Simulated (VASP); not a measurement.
# Hf in VASP: single point with PBEsol+D3(BJ)

Aim: the single point of Hf with PBEsol+D3(BJ).

All numbers are computed with VASP 6.6.1; they aren't measurements. Logs are shortened: lines on timing, memory, paths and dates and some standing lists are left out, and cuts for length are marked.

## Step 1: The cell of the first run

The cell holds a slab with vacuum, 3 atoms: a = 3.124 Å, b = 3.124 Å, c = 24.970 Å, α = 90.00°, β = 90.00°, γ = 120.00°.

## Step 2: Single point, PBEsol+D3(BJ)

File INCAR:

```
PREC     = Accurate       # precision mode
ENCUT    = 400            # plane-wave cutoff, eV
EDIFF    = 1E-6           # SCF threshold, eV
ISMEAR   = 1              # smearing method
SIGMA    = 0.1            # smearing width, eV
LREAL    = False          # projectors in reciprocal space
LASPH    = True           # aspherical terms in the spheres
NELM     = 120            # most SCF steps
ALGO     = Normal         # electronic algorithm
ISIF     = 2              # what is computed and relaxed
LWAVE    = False          # write WAVECAR
LCHARG   = False          # write CHGCAR
LDIPOL   = True         
IDIPOL   = 3            
DIPOL    = 0.5 0.5 0.377
GGA      = PS             # functional
IVDW     = 12             # dispersion correction
NBANDS   = 22             # bands
GGA_COMPAT= False        
NELMDL   = -8
```

File KPOINTS:

```
regular mesh
0
Gamma
  12 12 1
```

File POSCAR:

```
Hf
1.0
    3.1236332293      0.0000000000      0.0000000000
   -1.5618166147      2.7051457286      0.0000000000
    0.0000000000      0.0000000000     24.9702770678
Hf
3
Direct
    0.6666666667      0.3333333333      0.2803332931
    0.3333333333      0.6666666667      0.3740205186
    0.6666666667      0.3333333333      0.4754187512
```

Potentials or basis: VASP PAW PBE potentials, release 64 (Hf_pv).

On the command line:

```
> cat potpaw_PBE.64/Hf_pv/POTCAR > POTCAR
> mpirun -np 1 vasp_std > vasp.out
```

OUTCAR:

```text
PREC = Accurate
   ENCUT = 400
   EDIFF = 1E-6
   ISMEAR = 1
   LREAL = False
   LASPH = True
   NELM = 120
   ISIF = 2
   GGA = PS
   IVDW = 12
   NELMDL = -8
 IVDW          = 12

 ion  position               nearest neighbor table
   1  0.667  0.333  0.280-   2 2.95   2 2.95   2 2.95
   2  0.333  0.667  0.374-   1 2.95   1 2.95   1 2.95   3 3.11   3 3.11   3 3.11
   3  0.667  0.333  0.475-   2 3.11   2 3.11   2 3.11

  LATTYP: Found a hexagonal cell.
 ALAT       =     3.1236332293
 C/A-ratio  =     7.9939849639

  Lattice vectors:

 A1 = (   3.1236332293,   0.0000000000,   0.0000000000)
 A2 = (  -1.5618166147,   2.7051457286,   0.0000000000)
 A3 = (   0.0000000000,   0.0000000000,  24.9702770678)

Analysis of symmetry for initial positions (statically):
=====================================================================
 Subroutine PRICEL returns:
 Original cell was already a primitive cell.

 Routine SETGRP: Setting up the symmetry group for a
 hexagonal supercell.

 Subroutine GETGRP returns: Found  6 space group operations
 (whereof  6 operations were pure point group operations)
 out of a pool of 24 trial point group operations.

The static configuration has the point symmetry C_3v.

Analysis of symmetry for dynamics (positions and initial velocities):
=====================================================================
 Subroutine PRICEL returns:
 Original cell was already a primitive cell.

 Routine SETGRP: Setting up the symmetry group for a
 hexagonal supercell.

 Subroutine GETGRP returns: Found  6 space group operations
 (whereof  6 operations were pure point group operations)
 out of a pool of 24 trial point group operations.

The dynamic configuration has the point symmetry C_3v.

 Subroutine INISYM returns: Found  6 space group operations
 (whereof  6 operations are pure point group operations),
 and found     1 'primitive' translations

----------------------------------------------------------------------------------------

                                     Primitive cell

  volume of cell :     210.9959

  direct lattice vectors                    reciprocal lattice vectors
     3.123633229  0.000000000  0.000000000     0.320140019  0.184832926  0.000000000
    -1.561816615  2.705145729  0.000000000     0.000000000  0.369665852  0.000000000
     0.000000000  0.000000000 24.970277068     0.000000000  0.000000000  0.040047613

  length of vectors
     3.123633229  3.123633229 24.970277068     0.369665852  0.369665852  0.040047613

  position of ions in fractional coordinates (direct lattice)
     0.666666667  0.333333333  0.280333293
     0.333333333  0.666666667  0.374020519
     0.666666667  0.333333333  0.475418751

  ion indices of the primitive-cell ions
   primitive index   ion index
                 1           1
                 2           2
                 3           3

----------------------------------------------------------------------------------------

 KPOINTS: regular mesh

Automatic generation of k-mesh.
 Grid dimensions read from file:
 generate k-points for:   12   12    1

 Generating k-lattice:

  Cartesian coordinates                     Fractional coordinates (reciprocal lattice)
     0.026678335  0.015402744  0.000000000     0.083333333  0.000000000  0.000000000
     0.000000000  0.030805488  0.000000000     0.000000000  0.083333333  0.000000000
     0.000000000  0.000000000  0.040047613     0.000000000  0.000000000  1.000000000

  Length of vectors
     0.030805488  0.030805488  0.040047613

  Shift w.r.t. Gamma in fractional coordinates (k-lattice)
     0.000000000  0.000000000  0.000000000

 Subroutine IBZKPT returns following result:
 ===========================================

 Found     19 irreducible k-points:

 Following reciprocal coordinates:
            Coordinates               Weight
  0.000000  0.000000  0.000000      1.000000
  0.083333  0.000000  0.000000      6.000000
  0.166667  0.000000  0.000000      6.000000
  0.250000  0.000000  0.000000      6.000000
  0.333333  0.000000  0.000000      6.000000
  0.416667 -0.000000  0.000000      6.000000
[... 11 lines left out ...]
  0.333333  0.250000  0.000000     12.000000
  0.333333  0.333333  0.000000      2.000000
   k-points           NKPTS =     19   k-points in BZ     NKDIM =     19   number of bands    NBANDS=     22
   number of dos      NEDOS =    301   number of ions     NIONS =      3
   total plane-waves  NPLWV =  67200
   dimension x,y,z NGX =    20 NGY =   20 NGZ =  168
   dimension x,y,z NGXF=    40 NGYF=   40 NGZF=  336
   ions per type =               3
   NGX,Y,Z   is equivalent  to a cutoff of  10.64, 10.64, 11.19 a.u.
   NGXF,Y,Z  is equivalent  to a cutoff of  21.29, 21.29, 22.37 a.u.
 SYSTEM =  unknown system
   PREC   = accura    normal or accurate (medium, high low for compatibility)
   ISTART =      0    job   : 0-new  1-cont  2-samecut
   ICHARG =      2    charge: 1-file 2-atom 10-const
   ISPIN  =      1    spin polarized calculation?
   LNONCOLLINEAR =      F non collinear calculations
   LSORBIT =      F    spin-orbit coupling
   LASPH  =      T    aspherical Exc in radial PAW
   ENCUT  =  400.0 eV  29.40 Ry    5.42 a.u.   5.09  5.09 40.72*2*pi/ulx,y,z
   NELM   =    120;   NELMIN=  2; NELMDL= -8     # of ELM steps
   EDIFF  = 0.1E-05   stopping-criterion for ELM
   LREAL  =      F    real-space projection
   EDIFFG = 0.1E-04   stopping-criterion for IOM
   NSW    =      0    number of steps for IOM
   IBRION =     -1    ionic relax: 0-MD 1-quasi-New 2-CG
   NFREE  =      0    steps in history (QN), initial steepest desc. (CG)
   ISIF   =      2    stress and relaxation
   ISYM   =      2    0-nonsym 1-usesym 2-fastsym
   POTIM  = 0.5000    time-step for ionic-motion
   TEBEG  =    0.0;   TEEND  =   0.0 temperature during run
   PSTRESS=    0.0 pullay stress
   NELECT =      30.0000    total number of electrons
   NUPDOWN=      -1.0000    fix difference up-down
   EMIN   =  10.00;   EMAX   =-10.00  energy-range for DOS
   EFERMI =   0.00;   METHOD = LEGACY
   ISMEAR =     1;   SIGMA  =   0.10  broadening in eV -4-tet -1-fermi 0-gaus
   EFERMI_NEDOS =   21; number of points for ismear=-14 and -15
   IALGO  =     38    algorithm
   IMIX   =      4    mixing-type and parameters
     AMIX     =   0.40;   BMIX     =  1.00
     AMIX_MAG =   1.60;   BMIX_MAG =  1.00
  volume/ion in A,a.u.               =      70.33       474.62
  Fermi-wavevector in a.u.,A,eV,Ry     =   0.854458  1.614691  9.933586  0.730098
  Thomas-Fermi vector in A             =   1.971057
   LORBIT       =      0    0 simple, 1 ext, 2 COOP (PROOUT), +10 PAW based schemes
   GGA     = PS    functional components
   LHFCALC =     F    Hartree Fock is set to
   AEXX    =    0.0000 exact exchange contribution
   IVDW    =    12    specifies the selected vdW correction
   LEPSILON=     F    determine dielectric tensor
   LRPA    =     F    only Hartree local field effects (RPA)
 non-spin polarized calculation
 Methfessel and Paxton  Order N= 1 SIGMA  =   0.10
  energy-cutoff  :      400.00
  volume of cell :      211.00
 maximum number of plane-waves:      3869
   NGX = 11   NGY = 11   NGZ = 81

 dipolmoment           0.000000      0.000000      0.001023 electrons x Angstroem

 number of electron      29.9999995 magnetization

 dipolmoment           0.000000      0.000000     -0.005261 electrons x Angstroem

 Free energy of the ion-electron system (eV)
  ---------------------------------------------------
  ext. energy  EPLUGINS =         0.00000000
  ---------------------------------------------------
  free energy    TOTEN  =       -29.42022572 eV

  energy without entropy =      -29.41939546  energy(sigma->0) =      -29.41994897

 E-fermi :  -1.4202     XC(G=0):  -4.3228

 val. band max:       -1.4301276242   @ k =   0.0833   0.0833   0.0000
 cond. band min:      -1.4190511188   @ k =   0.4167   0.0833   0.0000
 fundamental gap:      0.0110765054
 Fermi energy:        -1.4202446307

 k-point     1 :       0.0000    0.0000    0.0000
  band No.  band energies     occupation
      1     -32.3002      2.00000
      2     -32.1027      2.00000
      3     -31.6191      2.00000
      4     -31.6191      2.00000
      5     -31.5470      2.00000
      6     -31.5470      2.00000
[... 14 lines left out ...]
     21       0.4295     -0.00000
     22       0.4295     -0.00000

 k-point     2 :       0.0833    0.0000    0.0000
  band No.  band energies     occupation
      1     -32.2852      2.00000
      2     -32.0999      2.00000
      3     -31.6698      2.00000
      4     -31.6306      2.00000
      5     -31.6047      2.00000
      6     -31.5592      2.00000
[... 14 lines left out ...]
     21       0.4257     -0.00000
     22       0.6168      0.00000

 k-point     3 :       0.1667    0.0000    0.0000
  band No.  band energies     occupation
      1     -32.2444      2.00000
      2     -32.0946      2.00000
      3     -31.8043      2.00000
      4     -31.7481      2.00000
      5     -31.6618      2.00000
      6     -31.5923      2.00000
[... 14 lines left out ...]
     21       0.5937      0.00000
     22       1.1600      0.00000
[... 351 lines left out ...]
 k-point    18 :       0.3333    0.2500    0.0000
  band No.  band energies     occupation
      1     -32.2182      2.00000
      2     -32.1704      2.00000
      3     -32.1090      2.00000
      4     -32.0047      2.00000
      5     -31.9916      2.00000
      6     -31.9579      2.00000
[... 14 lines left out ...]
     21       2.4241      0.00000
     22       2.6891      0.00000

 k-point    19 :       0.3333    0.3333    0.0000
  band No.  band energies     occupation
      1     -32.1557      2.00000
      2     -32.1183      2.00000
      3     -32.1040      2.00000
      4     -32.0746      2.00000
      5     -32.0600      2.00000
      6     -31.9838      2.00000
[... 14 lines left out ...]
     21       2.5015      0.00000
     22       2.9729      0.00000

------------------------ aborting loop because EDIFF is reached ----------------------------------------

 vacuum level on the upper side and lower side of the slab       (xc-potential included)        -0.189        -0.024

 Edisp (eV)   -0.98003

 E8    (eV) :    -0.7578

  FORCE on cell =-STRESS in cart. coord.  units (eV):
  Direction    XX          YY          ZZ          XY          YZ          ZX
  --------------------------------------------------------------------------------------
  -------------------------------------------------------------------------------------
  Total      -2.45605    -2.45605    -0.56008     0.00000    -0.00000    -0.00000
  in kB     -18.64981   -18.64981    -4.25294     0.00000    -0.00000    -0.00000
  external pressure =      -13.85 kB  Pullay stress =        0.00 kB

 VOLUME and BASIS-vectors are now :
 -----------------------------------------------------------------------------
  energy-cutoff  :      400.00
  volume of cell :      211.00
      direct lattice vectors                 reciprocal lattice vectors
     3.123633229  0.000000000  0.000000000     0.320140019  0.184832926  0.000000000
    -1.561816615  2.705145729  0.000000000     0.000000000  0.369665852  0.000000000
     0.000000000  0.000000000 24.970277068     0.000000000  0.000000000  0.040047613

 POSITION                                       TOTAL-FORCE (eV/Angst)
 -----------------------------------------------------------------------------------
      1.56182      0.90172      7.00000         0.000000      0.000000     -0.256992
     -0.00000      1.80343      9.33940        -0.000000     -0.000000      0.700094
      1.56182      0.90172     11.87134        -0.000000      0.000000     -0.443102
 -----------------------------------------------------------------------------------
    total drift:                               -0.000000     -0.000000     -0.000223

  FREE ENERGIE OF THE ION-ELECTRON SYSTEM (eV)
  ---------------------------------------------------
  free  energy   TOTEN  =       -30.4002561136 eV

  energy  without entropy=      -30.3994258468  energy(sigma->0) =      -30.39997936

 vacuum level on the upper side and lower side of the slab         2.749         2.894
```

Wall time 2.8 min (1 thread of Intel Xeon 8481C, shared host); peak memory 0.26 GiB.

What came out:

```yaml
Free_energy: -30.4003 eV
Largest_force: 0.700 eV/Å
Band_gap_on_the_k_mesh: zero (bands 15 and 16 overlap by 1.12 eV)
Dispersion_energy_per_atom: -0.327 eV
```

Forces in eV/Å, atoms in the order of the input:
```
Hf   0.000  0.000 -0.257
Hf   0.000  0.000  0.700
Hf   0.000  0.000 -0.443
```

Caveat: the PAW data sets were made with another functional, which shifts forces and pressure a little; spin-orbit coupling is left out, which moves the levels of the heavy elements.
